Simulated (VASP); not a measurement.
# Ga2AsSe4 (P6/mmm) in VASP: further runs

The runs below take Ga2AsSe4 through single point, relaxation of cell and atoms, with PBE.

Program: VASP 6.6.1. These are calculated values, not measurements. Logs are shortened: lines on timing, memory, paths and dates and some standing lists are left out, and cuts for length are marked.

### Step 1. The cell of the first run

It takes space group P6/mmm (No. 191, hexagonal). Conventional cell: a = 5.669 Å, b = 5.669 Å, c = 5.709 Å, α = 90.00°, β = 90.00°, γ = 120.00°. Ga (site symmetry -6m2) has 9 Se at 3.27 to 3.29 Å and 3 Ga at 3.27 Å and 6 As at 4.34 Å within 4.4 Å. As (site symmetry 6/mmm) has 8 Se at 2.83 to 2.85 Å within 3.7 Å. Within 3.7 Å of Se (site symmetry mmm) lie 2 As at 2.83 Å and 4 Se at 2.83 Å and 4 Ga at 3.29 Å. Se (site symmetry 6/mmm) has 2 As at 2.85 Å and 6 Ga at 3.27 Å within 3.8 Å.

The cell was generated, and may not be a known phase.

### Step 2. Single point, PBE

The input, INCAR:

```
ALGO = Normal ; EDIFF = 1E-7
ENCUT = 520 ; GGA = PE
ISIF = 2 ; ISMEAR = 0
LASPH = T ; LCHARG = T
LELF = T ; LREAL = F
LVHAR = T ; LWAVE = F
NBANDS = 36 ; NELM = 100
PREC = Accurate ; SIGMA = 0.2
```

The input, KPOINTS:

```
k-points
0
Gamma
  4 4 2
```

The input, POSCAR:

```
Ga2AsSe4
1.0
    5.6687661758      0.0000000036      0.0000000000
   -2.8343830910      4.9092955146      0.0000000000
    0.0000000000      0.0000000000      5.7086125882
Ga As Se
2 1 4
Direct
    0.3333333333      0.6666666667      0.0000000000
    0.6666666667      0.3333333333      0.0000000000
    0.0000000000      0.0000000000      0.5000000000
    0.5000000000      0.0000000000      0.5000000000
    0.0000000000      0.5000000000      0.5000000000
    0.5000000000      0.5000000000      0.5000000000
    0.0000000000      0.0000000000      0.0000000000
```

Potentials or basis: VASP PAW PBE potentials, release 64 (Ga_d, As, Se).

Command:

```sh
$ cat potpaw_PBE.64/Ga_d/POTCAR potpaw_PBE.64/As/POTCAR potpaw_PBE.64/Se/POTCAR > POTCAR
$ mpirun -np 1 vasp_std > vasp.out
```

OUTCAR:

```text
EDIFF = 1E-7
   ENCUT = 520
   GGA = PE
   ISIF = 2
   ISMEAR = 0
   LASPH = T
   LREAL = F
   NELM = 100
   PREC = Accurate

 ion  position               nearest neighbor table
   1  0.333  0.667  0.000-
   2  0.667  0.333  0.000-
   3  0.000  0.000  0.500-   4 2.83   4 2.83   5 2.83   5 2.83   6 2.83   6 2.83   7 2.85   7 2.85

   4  0.500  0.000  0.500-   3 2.83   3 2.83
   5  0.000  0.500  0.500-   3 2.83   3 2.83
   6  0.500  0.500  0.500-   3 2.83   3 2.83
   7  0.000  0.000  0.000-   3 2.85   3 2.85

  LATTYP: Found a hexagonal cell.
 ALAT       =     5.6687661758
 C/A-ratio  =     1.0070291155

  Lattice vectors:

 A1 = (   5.6687661758,   0.0000000036,   0.0000000000)
 A2 = (  -2.8343830910,   4.9092955146,   0.0000000000)
 A3 = (   0.0000000000,   0.0000000000,   5.7086125882)

Analysis of symmetry for initial positions (statically):
=====================================================================
 Subroutine PRICEL returns:
 Original cell was already a primitive cell.

 Routine SETGRP: Setting up the symmetry group for a
 hexagonal supercell.

 Subroutine GETGRP returns: Found 24 space group operations
 (whereof 24 operations were pure point group operations)
 out of a pool of 24 trial point group operations.

The static configuration has the point symmetry D_6h.

Analysis of symmetry for dynamics (positions and initial velocities):
=====================================================================
 Subroutine PRICEL returns:
 Original cell was already a primitive cell.

 Routine SETGRP: Setting up the symmetry group for a
 hexagonal supercell.

 Subroutine GETGRP returns: Found 24 space group operations
 (whereof 24 operations were pure point group operations)
 out of a pool of 24 trial point group operations.

The dynamic configuration has the point symmetry D_6h.

 Subroutine INISYM returns: Found 24 space group operations
 (whereof 24 operations are pure point group operations),
 and found     1 'primitive' translations

----------------------------------------------------------------------------------------

                                     Primitive cell

  volume of cell :     158.8687

  direct lattice vectors                    reciprocal lattice vectors
     5.668766176  0.000000004  0.000000000     0.176405230  0.101847607  0.000000000
    -2.834383091  4.909295515  0.000000000    -0.000000000  0.203695214  0.000000000
     0.000000000  0.000000000  5.708612588     0.000000000  0.000000000  0.175173912

  length of vectors
     5.668766176  5.668766176  5.708612588     0.203695214  0.203695214  0.175173912

  position of ions in fractional coordinates (direct lattice)
     0.333333333  0.666666667  0.000000000
     0.666666667  0.333333333  0.000000000
     0.000000000  0.000000000  0.500000000
     0.500000000  0.000000000  0.500000000
     1.000000000  0.500000000  0.500000000
     0.500000000  0.500000000  0.500000000
     0.000000000  0.000000000  0.000000000

  ion indices of the primitive-cell ions
   primitive index   ion index
                 1           1
                 2           2
                 3           3
                 4           4
                 5           5
                 6           6
                 7           7

----------------------------------------------------------------------------------------

 KPOINTS: k-points

Automatic generation of k-mesh.
 Grid dimensions read from file:
 generate k-points for:    4    4    2

 Generating k-lattice:

  Cartesian coordinates                     Fractional coordinates (reciprocal lattice)
     0.044101307  0.025461902  0.000000000     0.250000000 -0.000000000  0.000000000
    -0.000000000  0.050923803  0.000000000     0.000000000  0.250000000  0.000000000
     0.000000000  0.000000000  0.087586956     0.000000000  0.000000000  0.500000000

  Length of vectors
     0.050923803  0.050923803  0.087586956

  Shift w.r.t. Gamma in fractional coordinates (k-lattice)
     0.000000000  0.000000000  0.000000000

 Subroutine IBZKPT returns following result:
 ===========================================

 Found      8 irreducible k-points:

 Following reciprocal coordinates:
            Coordinates               Weight
  0.000000  0.000000  0.000000      1.000000
  0.250000  0.000000  0.000000      6.000000
  0.500000  0.000000  0.000000      3.000000
  0.250000  0.250000  0.000000      6.000000
  0.000000  0.000000  0.500000      1.000000
  0.250000  0.000000  0.500000      6.000000
  0.500000  0.000000  0.500000      3.000000
  0.250000  0.250000  0.500000      6.000000
   k-points           NKPTS =      8   k-points in BZ     NKDIM =      8   number of bands    NBANDS=     36
   number of dos      NEDOS =    301   number of ions     NIONS =      7
   total plane-waves  NPLWV =  74088
   dimension x,y,z NGX =    42 NGY =   42 NGZ =   42
   dimension x,y,z NGXF=    84 NGYF=   84 NGZF=   84
   ions per type =               2   1   4
[... 53 lines left out ...]
  ---------------------------------------------------
  ext. energy  EPLUGINS =         0.00000000
  ---------------------------------------------------
  free energy    TOTEN  =       -22.99914116 eV

  energy without entropy =      -22.89650097  energy(sigma->0) =      -22.94782107

 E-fermi :   4.1822     XC(G=0):  -9.9604

 val. band max:        4.1755739065   @ k =   0.2500   0.2500   0.5000
 cond. band min:       4.2370920375   @ k =   0.2500   0.2500   0.0000
 fundamental gap:      0.0615181309
 Fermi energy:         4.1822397318

 k-point     1 :       0.0000    0.0000    0.0000
  band No.  band energies     occupation
      1     -11.2559      2.00000
      2     -10.4533      2.00000
      3     -10.4483      2.00000
      4     -10.4483      2.00000
      5     -10.4375      2.00000
      6     -10.4375      2.00000
[... 28 lines left out ...]
     35       8.6201      0.00000
     36       9.2439      0.00000

 k-point     2 :       0.2500    0.0000    0.0000
  band No.  band energies     occupation
      1     -10.9447      2.00000
      2     -10.4533      2.00000
      3     -10.4496      2.00000
      4     -10.4496      2.00000
      5     -10.4456      2.00000
      6     -10.4346      2.00000
[... 28 lines left out ...]
     35       8.6024      0.00000
     36       9.2462      0.00000

 k-point     3 :       0.5000    0.0000    0.0000
  band No.  band energies     occupation
      1     -10.5156      2.00000
      2     -10.4714      2.00000
      3     -10.4573      2.00000
      4     -10.4509      2.00000
      5     -10.4419      2.00000
      6     -10.4373      2.00000
[... 28 lines left out ...]
     35       8.7289      0.00000
     36       9.2598      0.00000

 k-point     4 :       0.2500    0.2500    0.0000
  band No.  band energies     occupation
      1     -10.5347      2.00000
      2     -10.4698      2.00000
      3     -10.4612      2.00000
      4     -10.4518      2.00000
      5     -10.4398      2.00000
      6     -10.4291      2.00000
[... 28 lines left out ...]
     35       8.3965      0.00000
     36       8.4185      0.00000

 k-point     5 :       0.0000    0.0000    0.5000
  band No.  band energies     occupation
      1     -11.1602      2.00000
      2     -10.4735      2.00000
      3     -10.4552      2.00000
      4     -10.4552      2.00000
      5     -10.4369      2.00000
      6     -10.4369      2.00000
[... 28 lines left out ...]
     35       9.2049      0.00000
     36       9.2052      0.00000

 k-point     6 :       0.2500    0.0000    0.5000
  band No.  band energies     occupation
      1     -10.8430      2.00000
      2     -10.4679      2.00000
      3     -10.4572      2.00000
      4     -10.4537      2.00000
      5     -10.4522      2.00000
      6     -10.4490      2.00000
[... 28 lines left out ...]
     35       8.2343      0.00000
     36       8.5671      0.00000

 k-point     7 :       0.5000    0.0000    0.5000
  band No.  band energies     occupation
      1     -10.4662      2.00000
      2     -10.4598      2.00000
      3     -10.4590      2.00000
      4     -10.4585      2.00000
      5     -10.4568      2.00000
      6     -10.4470      2.00000
[... 28 lines left out ...]
     35       7.7645      0.00000
     36       7.7986      0.00000

 k-point     8 :       0.2500    0.2500    0.5000
  band No.  band energies     occupation
      1     -10.4700      2.00000
      2     -10.4677      2.00000
      3     -10.4605      2.00000
      4     -10.4558      2.00000
      5     -10.4544      2.00000
      6     -10.4504      2.00000
[... 28 lines left out ...]
     35       7.3500      0.00000
     36       7.9429      0.00000

------------------------ aborting loop because EDIFF is reached ----------------------------------------

  FORCE on cell =-STRESS in cart. coord.  units (eV):
  Direction    XX          YY          ZZ          XY          YZ          ZX
  --------------------------------------------------------------------------------------
  -------------------------------------------------------------------------------------
  Total        0.5462256      0.5462256      0.0370699      0.0000000      0.0000000     -0.0000000
  in kB        5.5086398      5.5086398      0.3738473      0.0000000      0.0000000     -0.0000000
  external PRESSURE =       3.7970423 kB  Pullay stress =       0.0000000 kB

 VOLUME and BASIS-vectors are now :
 -----------------------------------------------------------------------------
  energy-cutoff  :      520.00
  volume of cell :      158.87
      direct lattice vectors                 reciprocal lattice vectors
     5.668766176  0.000000004  0.000000000     0.176405230  0.101847607  0.000000000
    -2.834383091  4.909295515  0.000000000    -0.000000000  0.203695214  0.000000000
     0.000000000  0.000000000  5.708612588     0.000000000  0.000000000  0.175173912

 POSITION                                       TOTAL-FORCE (eV/Angst)
 -----------------------------------------------------------------------------------
     -0.00000      3.27286      0.00000        -0.000000      0.000000     -0.000000
      2.83438      1.63643      0.00000         0.000000     -0.000000      0.000000
      0.00000      0.00000      2.85431        -0.000000      0.000000      0.000000
      2.83438      0.00000      2.85431        -0.000000      0.000000      0.000000
     -1.41719      2.45465      2.85431        -0.000000      0.000000      0.000000
      1.41719      2.45465      2.85431        -0.000000      0.000000      0.000000
      0.00000      0.00000      0.00000        -0.000000      0.000000      0.000000
 -----------------------------------------------------------------------------------
    total drift:                               -0.000000      0.000000      0.000000

  FREE ENERGIE OF THE ION-ELECTRON SYSTEM (eV)
  ---------------------------------------------------
  free  energy   TOTEN  =       -22.9991411566 eV

  energy  without entropy=      -22.8965009735  energy(sigma->0) =      -22.94782107
```

Run time: 50 s. Hardware: 1 thread of AMD EPYC 7R13 (Zen 3), shared host; peak memory 0.24 GiB.

Results:

```yaml
Free_energy: -22.9991 eV
Pressure: 0.4 GPa
Band_gap_on_the_k_mesh: zero (an odd number of electrons rules out a gap without spin polarisation)
```

Levels at points of the mesh, in eV from the Fermi level:
```csv
k point,band 23,band 24,band 25,band 26,band 27,band 28,band 29,band 30,band 31,band 32
"(0.00, 0.00, 0.00)",-1.76,-1.76,-1.25,-1.25,0.55,0.55,1.40,1.83,1.83,1.96
"(0.50, 0.00, 0.00)",-2.28,-2.28,-2.27,-1.43,-1.25,-0.97,0.66,2.47,2.52,2.53
"(0.00, 0.00, 0.50)",-2.19,-2.16,-2.16,-1.20,0.71,1.41,1.86,1.86,2.25,2.46
"(0.50, 0.00, 0.50)",-1.53,-1.46,-1.40,-0.67,-0.62,-0.62,-0.01,0.32,2.14,2.26
```

Caveat: the k points lie up to 0.55 Å⁻¹ apart, too coarse for converged energies and pressures of a metal; an odd number of electrons without spin polarisation forces a metal; a magnetic or distorted state may lie lower.

### Step 3. Relaxation of cell and atoms, PBE

This run uses another cell than the first one, of 25.21 Å³/atom.

The input, INCAR:

```
PREC     = Accurate       # precision mode
ENCUT    = 600            # plane-wave cutoff, eV
EDIFF    = 1E-6           # SCF threshold, eV
ISMEAR   = 0              # smearing method
SIGMA    = 0.2            # smearing width, eV
LREAL    = F              # projectors in reciprocal space
LASPH    = T              # aspherical terms in the spheres
NELM     = 100            # most SCF steps
ALGO     = Normal         # electronic algorithm
ISIF     = 3              # what is computed and relaxed
LWAVE    = F              # write WAVECAR
LCHARG   = F              # write CHGCAR
GGA      = PE             # functional
IBRION   = 2              # ionic algorithm
NSW      = 36             # ionic steps
EDIFFG   = -0.08          # ionic threshold
```

The input, KPOINTS:

```
Automatic mesh
0
Gamma
  4 4 2
```

The input, POSCAR:

```
Ga2AsSe4
1.0
    4.6048456100      0.0000000000      0.0000000000
   -2.3024228100      3.9879132800      0.0000000000
    0.0000000000      0.0000000000      9.6103140600
Ga As Se
2 1 4
Direct
    0.3333333300      0.6666666700      0.0000000000
    0.6666666700      0.3333333300      0.0000000000
    0.0000000000      0.0000000000      0.5000000000
    0.5000000000      0.0000000000      0.5000000000
    0.0000000000      0.5000000000      0.5000000000
    0.5000000000      0.5000000000      0.5000000000
    0.0000000000      0.0000000000      0.0000000000
```

Potentials or basis: VASP PAW PBE potentials, release 64 (Ga_d, As, Se).

Command:

```sh
$ cat potpaw_PBE.64/Ga_d/POTCAR potpaw_PBE.64/As/POTCAR potpaw_PBE.64/Se/POTCAR > POTCAR
$ mpirun -np 1 vasp_std > vasp.out
```

Run time: 21 min. Hardware: 1 thread of AMD EPYC 7R13 (Zen 3), shared host; peak memory 0.37 GiB.

It converged, with:

```
Free energy                           : -22.9929 eV
Relaxed volume                        : 22.94 Å³/atom
Relaxed cell                          : a = 5.689 Å, b = 5.689 Å, c = 5.728 Å, α = 90.00°, β = 90.00°, γ = 120.00°
Space group after relaxing (to 0.1 Å) : P6/mmm (No. 191)
Energy gained by relaxing             : 1600.3 meV/atom
Ionic steps                           : 27
Pressure after relaxing               : -0.2 GPa
Band gap on the k mesh                : zero (an odd number of electrons rules out a gap without spin polarisation)
```

Stress tensor (GPa, compression positive):
```
-0.12  0.00  0.00
 0.00 -0.12  0.00
 0.00  0.00 -0.34
```

The path:
```
step  energy change (eV)  largest force (eV/Å)  pressure (GPa)  volume (Å³)
   1              0.0000                0.0000           39.07       176.48
   2             -4.9358                0.0000           -5.34       368.11
   3             -9.2727                0.0000           -0.97       255.56
   4             -9.2875                0.0000           -0.62       253.07
   5             -9.2932                0.0000           -0.13       250.07
   6             -9.2967                0.0000           -0.12       248.93
   7             -9.3078                0.0000           -0.12       245.49
   8             -9.3337                0.0000           -0.13       238.60
   9             -9.4071                0.0000           -0.13       224.83
  10             -9.7628                0.0000            0.08       197.25
  11            -10.8429                0.0000            7.36       142.00
  12            -10.4939                0.0000            0.75       173.49
  13            -10.9408                0.0000            2.63       157.65
  14            -11.0013                0.0000            3.67       152.63
  15            -11.0067                0.0000            4.22       150.52
  16            -11.0072                0.0000            4.28       150.43
  17            -11.0083                0.0000            4.33       150.16
  18            -11.0096                0.0000            4.45       149.61
  19            -11.0111                0.0000            4.43       149.65
  20            -11.0158                0.0000            4.37       149.77
  21            -11.0249                0.0000            4.25       150.01
  22            -11.0424                0.0000            4.00       150.49
  23            -11.0743                0.0000            3.52       151.46
  24            -11.1268                0.0000            2.60       153.40
  25            -11.1891                0.0000            0.98       157.33
  26            -11.1687                0.0000           -1.63       165.34
  27            -11.2021                0.0000           -0.19       160.56
```

Final structure:
```xyz
7
Lattice="5.6891 0.0000 0.0000 -2.8445 4.9269 0.0000 0.0000 0.0000 5.7281" Properties=species:S:1:pos:R:3 pbc="T T T"
Ga    0.0000    3.2846    0.0000
Ga    2.8445    1.6423    0.0000
As    0.0000    0.0000    2.8640
Se    2.8445    0.0000    2.8640
Se   -1.4223    2.4635    2.8640
Se    1.4223    2.4635    2.8640
Se    0.0000    0.0000    0.0000
```

Levels at points of the mesh, in eV from the Fermi level:
```
           k point  band 24  band 25  band 26  band 27  band 28  band 29  band 30  band 31
(0.00, 0.00, 0.00)    -1.72    -1.23    -1.23     0.58     0.58     1.39     1.81     1.81
(0.50, 0.00, 0.00)    -2.23    -2.23    -1.39    -1.25    -0.96     0.66     2.44     2.51
(0.00, 0.00, 0.50)    -2.11    -2.11    -1.17     0.70     1.39     1.84     1.84     2.25
(0.50, 0.00, 0.50)    -1.44    -1.38    -0.67    -0.62    -0.60    -0.01     0.31     2.16
```

Caveat: the k points lie up to 0.55 Å⁻¹ apart in the final cell, too coarse for converged energies and pressures of a metal; a cell axis changed by over 15 % at a fixed basis, so the end point is rough; an odd number of electrons without spin polarisation forces a metal; a magnetic or distorted state may lie lower.

The gap in the log of VASP goes by the Fermi energy; the results here count the filled bands.